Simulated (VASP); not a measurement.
Crystal: H3WCl4.

```
H W Cl
1.0
     3.45000    1.99186    3.59000
    -3.45000    1.99186    3.59000
     0.00000   -3.98372    3.59000
H W Cl
3 1 4
Direct
  0.81300 0.81300 0.21500
  0.81300 0.21500 0.81300
  0.21500 0.81300 0.81300
  0.00000 0.00000 0.00000
  0.78600 0.78600 0.78600
  0.25300 0.70700 0.25300
  0.70700 0.25300 0.25300
  0.25300 0.25300 0.70700
```

* Program: VASP 6.6.1
* Task: relaxation of cell and atoms
* Functional: PBE
* Potentials or basis: VASP PAW PBE potentials, release 64 (H, W_sv, Cl)
* Cutoff: 600 eV
* k mesh: 3 × 3 × 3
* Occupations: gaussian, width 0.2 eV
* Spin: no spin polarisation

At the start: pressure 5.0 GPa; volume 18.50 Å³/atom.

Where does the relaxation end?

Over 34 steps the energy falls by 166.9 meV/atom and the volume is 24.48 Å³/atom (+32.3 %); space group R3m (No. 160, to 0.1 Å) before and after.

Step by step:
| step | energy change (eV) | largest force (eV/Å) | pressure (GPa) | volume (Å³) |
| --- | --- | --- | --- | --- |
| 1 | 0.0000 | 1.9752 | 5.00 | 148.02 |
| 2 | -0.3761 | 1.4718 | -1.07 | 160.72 |
| 3 | -0.3761 | 1.4873 | -0.98 | 160.48 |
| 4 | -0.5957 | 1.5142 | 0.32 | 163.03 |
| 5 | -0.6100 | 2.2498 | 0.78 | 163.80 |
| 6 | -0.7473 | 1.8477 | 0.61 | 165.39 |
| 7 | -1.0418 | 0.9653 | -0.01 | 170.17 |
| 8 | -1.0701 | 1.5691 | -1.78 | 179.69 |
| 9 | -1.1504 | 1.2003 | -0.90 | 175.14 |
| 10 | -1.2206 | 0.5043 | -0.36 | 173.78 |
| 11 | -1.2422 | 0.6080 | 0.28 | 172.57 |
| 12 | -1.2661 | 0.1592 | 0.69 | 172.56 |
| 13 | -1.2679 | 0.1586 | 0.84 | 172.56 |
| 14 | -1.2781 | 0.1474 | 0.27 | 174.38 |
| 15 | -1.2804 | 0.2145 | -0.13 | 175.72 |
| 16 | -1.2889 | 0.1861 | -0.12 | 176.62 |
| 17 | -1.3034 | 0.2415 | -0.08 | 178.75 |
| 18 | -1.3092 | 0.4707 | 0.01 | 183.07 |
| 19 | -1.3108 | 0.3998 | -0.02 | 181.68 |
| 20 | -1.3163 | 0.0928 | 0.16 | 182.53 |
| 21 | -1.3167 | 0.0846 | 0.23 | 182.82 |
| 22 | -1.3168 | 0.0995 | 0.24 | 182.86 |
| 23 | -1.3180 | 0.1018 | 0.18 | 183.38 |
| 24 | -1.3208 | 0.1110 | 0.02 | 184.97 |
| 25 | -1.3226 | 0.1951 | -0.29 | 188.17 |
| 26 | -1.3234 | 0.1915 | -0.29 | 188.45 |
| 27 | -1.3254 | 0.1807 | -0.23 | 189.31 |
| 28 | -1.3283 | 0.1593 | -0.14 | 191.03 |
| 29 | -1.3286 | 0.4082 | 0.07 | 194.48 |
| 30 | -1.3294 | 0.2705 | -0.03 | 192.87 |
| 31 | -1.3315 | 0.1638 | 0.05 | 193.42 |
| 32 | -1.3332 | 0.2189 | 0.19 | 194.41 |
| 33 | -1.3348 | 0.0907 | 0.06 | 195.28 |
| 34 | -1.3351 | 0.0537 | -0.01 | 195.85 |

Final structure:
```
H W Cl
1.0
     3.76103    2.17143    3.99683
    -3.76103    2.17143    3.99683
     0.00000   -4.34287    3.99683
H W Cl
3 1 4
Cartesian
  0.0000 2.6381 7.3411
  2.2846 -1.3190 7.3411
  -2.2846 -1.3190 7.3411
  0.0000 0.0000 11.5444
  0.0000 0.0000 9.3512
  -2.1212 1.2247 5.0384
  2.1212 1.2247 5.0384
  0.0000 -2.4494 5.0384
```

Caveat: the k points lie up to 0.37 Å⁻¹ apart in the final cell, too coarse for converged energies and pressures of a metal; the volume moved by over 15 % at a fixed basis, so the end points are rough; this functional lacks dispersion, which binds layers or chains, so the pressure and a relaxed spacing across them are unreliable; an odd number of electrons without spin polarisation forces a metal; a magnetic or distorted state may lie lower; the relaxation stopped at a loose force limit of 0.08 eV/Å, so its end isn't a converged minimum.

Run time: the PBE cell relaxation behind this (8 atoms in its input) needed 31 min of wall time on one MPI rank of virtual AMD Turin. Launch command: `mpirun -np 1 vasp_std > vasp.out`. The host was shared, so the time is rough.
